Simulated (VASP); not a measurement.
# Mo in VASP: single point with PBE+D3(BJ)

Aim: the single point of Mo with PBE+D3(BJ).

Everything below comes from runs of VASP 6.6.1. Logs are shortened: lines on timing, memory, paths and dates and some standing lists are left out, and cuts for length are marked.

**1. The cell of the first run**

The cell holds a slab with vacuum, 4 atoms: a = 3.064 Å, b = 3.064 Å, c = 25.657 Å, α = 90.00°, β = 90.00°, γ = 90.00°.

**2. Single point, PBE+D3(BJ)**

INCAR

```
SYSTEM = Mo
ALGO = Normal
DIPOL = 0.5 0.5 0.658
EDIFF = 1E-6
ENCUT = 400
GGA = PE
GGA_COMPAT = .FALSE.
IDIPOL = 3
ISIF = 2
ISMEAR = 1
IVDW = 12
LASPH = .TRUE.
LCHARG = .TRUE.
LDIPOL = .TRUE.
LELF = .TRUE.
LREAL = .FALSE.
LVACPOTAV = .TRUE.
LVHAR = .TRUE.
LWAVE = .FALSE.
NBANDS = 36
NELM = 120
NELMDL = -8
PREC = Accurate
SIGMA = 0.1
```

KPOINTS

```
k-points
0
G
  12 12 1
  0 0 0
```

POSCAR

```
Mo
1.0
    3.0636050654      0.0000000000      0.0000000000
    0.0000000000      3.0636050654      0.0000000000
    0.0000000000      0.0000000000     25.6574416571
Mo
4
Direct
    0.0000000000      0.0000000000      0.5671472826
    0.5000000000      0.5000000000      0.6248450872
    1.0000000000      0.0000000000      0.6911994239
    0.5000000000      0.5000000000      0.7476431870
```

Potentials or basis: VASP PAW PBE potentials, release 64 (Mo_sv).

Run with:

```bash
$ cat potpaw_PBE.64/Mo_sv/POTCAR > POTCAR
$ mpirun -np 1 vasp_std > vasp.out
```

OUTCAR:

```text
SYSTEM = Mo
   EDIFF = 1E-6
   ENCUT = 400
   GGA = PE
   ISIF = 2
   ISMEAR = 1
   IVDW = 12
   LASPH = .TRUE.
   LREAL = .FALSE.
   NELM = 120
   NELMDL = -8
   PREC = Accurate
 IVDW          = 12

 ion  position               nearest neighbor table
   1  0.000  0.000  0.567-   2 2.62   2 2.62   2 2.62   2 2.62   3 3.18
   2  0.500  0.500  0.625-   1 2.62   1 2.62   1 2.62   1 2.62   3 2.76   3 2.76   3 2.76   3 2.76
                             4 3.15
   3  0.000  0.000  0.691-   4 2.61   4 2.61   4 2.61   4 2.61   2 2.76   2 2.76   2 2.76   2 2.76
                             1 3.18
   4  0.500  0.500  0.748-   3 2.61   3 2.61   3 2.61   3 2.61   2 3.15

  LATTYP: Found a simple tetragonal cell.
 ALAT       =     3.0636050654
 C/A-ratio  =     8.3749181469

  Lattice vectors:

 A1 = (   3.0636050654,   0.0000000000,   0.0000000000)
 A2 = (   0.0000000000,   3.0636050654,   0.0000000000)
 A3 = (   0.0000000000,   0.0000000000,  25.6574416571)

Analysis of symmetry for initial positions (statically):
=====================================================================
 Subroutine PRICEL returns:
 Original cell was already a primitive cell.

 Routine SETGRP: Setting up the symmetry group for a
 simple tetragonal supercell.

 Subroutine GETGRP returns: Found  8 space group operations
 (whereof  8 operations were pure point group operations)
 out of a pool of 16 trial point group operations.

The static configuration has the point symmetry C_4v.

Analysis of symmetry for dynamics (positions and initial velocities):
=====================================================================
 Subroutine PRICEL returns:
 Original cell was already a primitive cell.

 Routine SETGRP: Setting up the symmetry group for a
 simple tetragonal supercell.

 Subroutine GETGRP returns: Found  8 space group operations
 (whereof  8 operations were pure point group operations)
 out of a pool of 16 trial point group operations.

The dynamic configuration has the point symmetry C_4v.

 Subroutine INISYM returns: Found  8 space group operations
 (whereof  8 operations are pure point group operations),
 and found     1 'primitive' translations

----------------------------------------------------------------------------------------

                                     Primitive cell

  volume of cell :     240.8124

  direct lattice vectors                    reciprocal lattice vectors
     3.063605065  0.000000000  0.000000000     0.326412830  0.000000000  0.000000000
     0.000000000  3.063605065  0.000000000     0.000000000  0.326412830  0.000000000
     0.000000000  0.000000000 25.657441657     0.000000000  0.000000000  0.038975047

  length of vectors
     3.063605065  3.063605065 25.657441657     0.326412830  0.326412830  0.038975047

  position of ions in fractional coordinates (direct lattice)
     0.000000000  0.000000000  0.567147283
     0.500000000  0.500000000  0.624845087
     0.000000000  0.000000000  0.691199424
     0.500000000  0.500000000  0.747643187

  ion indices of the primitive-cell ions
   primitive index   ion index
                 1           1
                 2           2
                 3           3
                 4           4

----------------------------------------------------------------------------------------

 KPOINTS: k-points

Automatic generation of k-mesh.
 Grid dimensions read from file:
 generate k-points for:   12   12    1

 Generating k-lattice:

  Cartesian coordinates                     Fractional coordinates (reciprocal lattice)
     0.027201069  0.000000000  0.000000000     0.083333333  0.000000000  0.000000000
     0.000000000  0.027201069  0.000000000     0.000000000  0.083333333  0.000000000
     0.000000000  0.000000000  0.038975047     0.000000000  0.000000000  1.000000000

  Length of vectors
     0.027201069  0.027201069  0.038975047

  Shift w.r.t. Gamma in fractional coordinates (k-lattice)
     0.000000000  0.000000000  0.000000000

 Subroutine IBZKPT returns following result:
 ===========================================

 Found     28 irreducible k-points:

 Following reciprocal coordinates:
            Coordinates               Weight
  0.000000  0.000000  0.000000      1.000000
  0.083333  0.000000  0.000000      4.000000
  0.166667  0.000000  0.000000      4.000000
  0.250000  0.000000  0.000000      4.000000
  0.333333  0.000000  0.000000      4.000000
  0.416667  0.000000  0.000000      4.000000
[... 16 lines left out ...]
  0.333333  0.333333  0.000000      4.000000
  0.416667  0.333333  0.000000      8.000000
 [... further k-points ...]
   k-points           NKPTS =     28   k-points in BZ     NKDIM =     28   number of bands    NBANDS=     36
   number of dos      NEDOS =    301   number of ions     NIONS =      4
   total plane-waves  NPLWV =  67200
   dimension x,y,z NGX =    20 NGY =   20 NGZ =  168
   dimension x,y,z NGXF=    40 NGYF=   40 NGZF=  336
   ions per type =               4
   NGX,Y,Z   is equivalent  to a cutoff of  10.85, 10.85, 10.89 a.u.
   NGXF,Y,Z  is equivalent  to a cutoff of  21.71, 21.71, 21.77 a.u.
 SYSTEM =  Mo
   PREC   = accura    normal or accurate (medium, high low for compatibility)
   ISTART =      0    job   : 0-new  1-cont  2-samecut
   ICHARG =      2    charge: 1-file 2-atom 10-const
   ISPIN  =      1    spin polarized calculation?
   LNONCOLLINEAR =      F non collinear calculations
   LSORBIT =      F    spin-orbit coupling
   LASPH  =      T    aspherical Exc in radial PAW
   ENCUT  =  400.0 eV  29.40 Ry    5.42 a.u.   5.00  5.00 41.84*2*pi/ulx,y,z
   NELM   =    120;   NELMIN=  2; NELMDL= -8     # of ELM steps
   EDIFF  = 0.1E-05   stopping-criterion for ELM
   LREAL  =      F    real-space projection
   EDIFFG = 0.1E-04   stopping-criterion for IOM
   NSW    =      0    number of steps for IOM
   IBRION =     -1    ionic relax: 0-MD 1-quasi-New 2-CG
   NFREE  =      0    steps in history (QN), initial steepest desc. (CG)
   ISIF   =      2    stress and relaxation
   ISYM   =      2    0-nonsym 1-usesym 2-fastsym
   POTIM  = 0.5000    time-step for ionic-motion
   TEBEG  =    0.0;   TEEND  =   0.0 temperature during run
   PSTRESS=    0.0 pullay stress
   NELECT =      56.0000    total number of electrons
   NUPDOWN=      -1.0000    fix difference up-down
   EMIN   =  10.00;   EMAX   =-10.00  energy-range for DOS
   EFERMI =   0.00;   METHOD = LEGACY
   ISMEAR =     1;   SIGMA  =   0.10  broadening in eV -4-tet -1-fermi 0-gaus
   EFERMI_NEDOS =   21; number of points for ismear=-14 and -15
   IALGO  =     38    algorithm
   IMIX   =      4    mixing-type and parameters
     AMIX     =   0.40;   BMIX     =  1.00
     AMIX_MAG =   1.60;   BMIX_MAG =  1.00
  volume/ion in A,a.u.               =      60.20       406.27
  Fermi-wavevector in a.u.,A,eV,Ry     =   1.006726  1.902436 13.789462  1.013497
  Thomas-Fermi vector in A             =   2.139486
   LORBIT       =      0    0 simple, 1 ext, 2 COOP (PROOUT), +10 PAW based schemes
   GGA     = PE    functional components
   LHFCALC =     F    Hartree Fock is set to
   AEXX    =    0.0000 exact exchange contribution
   IVDW    =    12    specifies the selected vdW correction
   LEPSILON=     F    determine dielectric tensor
   LRPA    =     F    only Hartree local field effects (RPA)
 non-spin polarized calculation
 Methfessel and Paxton  Order N= 1 SIGMA  =   0.10
  energy-cutoff  :      400.00
  volume of cell :      240.81
 maximum number of plane-waves:      4408
 NGX is ok and might be reduce to    20

 dipolmoment           0.000000      0.000000      0.000101 electrons x Angstroem

 number of electron      56.0000014 magnetization

 dipolmoment           0.000000      0.000000     -0.000281 electrons x Angstroem

 Free energy of the ion-electron system (eV)
  ---------------------------------------------------
  ext. energy  EPLUGINS =         0.00000000
  ---------------------------------------------------
  free energy    TOTEN  =       -39.81027366 eV

  energy without entropy =      -39.81000499  energy(sigma->0) =      -39.81018410

 E-fermi :   0.3941     XC(G=0):  -4.3108

 val. band max:        0.3932556145   @ k =   0.0833   0.0000   0.0000
 cond. band min:       0.4039854359   @ k =   0.4167   0.1667   0.0000
 fundamental gap:      0.0107298214
 Fermi energy:         0.3940950070

 k-point     1 :       0.0000    0.0000    0.0000
  band No.  band energies     occupation
      1     -60.4861      2.00000
      2     -60.3210      2.00000
      3     -59.9829      2.00000
      4     -59.9355      2.00000
      5     -34.8330      2.00000
      6     -34.6531      2.00000
[... 28 lines left out ...]
     35       2.9033      0.00000
     36       3.4311      0.00000

 k-point     2 :       0.0833    0.0000    0.0000
  band No.  band energies     occupation
      1     -60.4769      2.00000
      2     -60.3158      2.00000
      3     -59.9850      2.00000
      4     -59.9403      2.00000
      5     -34.8421      2.00000
      6     -34.7393      2.00000
[... 28 lines left out ...]
     35       2.6821      0.00000
     36       3.0569      0.00000

 k-point     3 :       0.1667    0.0000    0.0000
  band No.  band energies     occupation
      1     -60.4507      2.00000
      2     -60.3014      2.00000
      3     -59.9913      2.00000
      4     -59.9540      2.00000
      5     -34.8838      2.00000
      6     -34.8547      2.00000
[... 28 lines left out ...]
     35       2.5285      0.00000
     36       2.8756      0.00000
[... 742 lines left out ...]
 k-point    23 :       0.3333    0.3333    0.0000
  band No.  band energies     occupation
      1     -60.2956      2.00000
      2     -60.2415      2.00000
      3     -60.0163      2.00000
      4     -59.9981      2.00000
      5     -35.0385      2.00000
      6     -34.9442      2.00000
[... 28 lines left out ...]
     35       2.8684      0.00000
     36       3.4236      0.00000

 k-point    24 :       0.4167    0.3333    0.0000
  band No.  band energies     occupation
      1     -60.2720      2.00000
      2     -60.2423      2.00000
      3     -60.0165      2.00000
      4     -59.9989      2.00000
      5     -35.0823      2.00000
      6     -35.0256      2.00000
[... 28 lines left out ...]
     35       3.3716      0.00000
     36       3.5548      0.00000

 [... further k-points ...]

------------------------ aborting loop because EDIFF is reached ----------------------------------------

 Edisp (eV)   -1.89276

 E8    (eV) :    -0.9368

  FORCE on cell =-STRESS in cart. coord.  units (eV):
  Direction    XX          YY          ZZ          XY          YZ          ZX
  --------------------------------------------------------------------------------------
  -------------------------------------------------------------------------------------
  Total      -1.62780    -1.62780    -1.68774     0.00000    -0.00000     0.00000
  in kB     -10.83011   -10.83011   -11.22890     0.00000    -0.00000     0.00000
  external pressure =      -10.96 kB  Pullay stress =        0.00 kB

 VOLUME and BASIS-vectors are now :
 -----------------------------------------------------------------------------
  energy-cutoff  :      400.00
  volume of cell :      240.81
      direct lattice vectors                 reciprocal lattice vectors
     3.063605065  0.000000000  0.000000000     0.326412830  0.000000000  0.000000000
     0.000000000  3.063605065  0.000000000     0.000000000  0.326412830  0.000000000
     0.000000000  0.000000000 25.657441657     0.000000000  0.000000000  0.038975047

 POSITION                                       TOTAL-FORCE (eV/Angst)
 -----------------------------------------------------------------------------------
      0.00000      0.00000     14.55155        -0.000000     -0.000000      0.455187
      1.53180      1.53180     16.03193         0.000000      0.000000     -0.238961
      0.00000      0.00000     17.73441         0.000000      0.000000     -0.067010
      1.53180      1.53180     19.18261         0.000000      0.000000     -0.149216
 -----------------------------------------------------------------------------------
    total drift:                                0.000000      0.000000     -0.000088

  FREE ENERGIE OF THE ION-ELECTRON SYSTEM (eV)
  ---------------------------------------------------
  free  energy   TOTEN  =       -41.7030318555 eV

  energy  without entropy=      -41.7027631851  energy(sigma->0) =      -41.70294230

 vacuum level on the upper side and lower side of the slab         4.268         4.273
```

It took 6.1 min on 1 thread of Intel Xeon 8481C, shared host; peak memory 0.32 GiB.

What came out:

| Property | Result |
| --- | --- |
| Free energy | -41.7030 eV |
| Largest force | 0.455 eV/Å |
| Band gap on the k mesh | zero (bands 28 and 29 overlap by 2.18 eV) |
| Dispersion energy per atom | -0.473 eV |

Forces in eV/Å, atoms in the order of the input:
```
Mo   0.000  0.000  0.455
Mo   0.000  0.000 -0.239
Mo   0.000  0.000 -0.067
Mo   0.000  0.000 -0.149
```
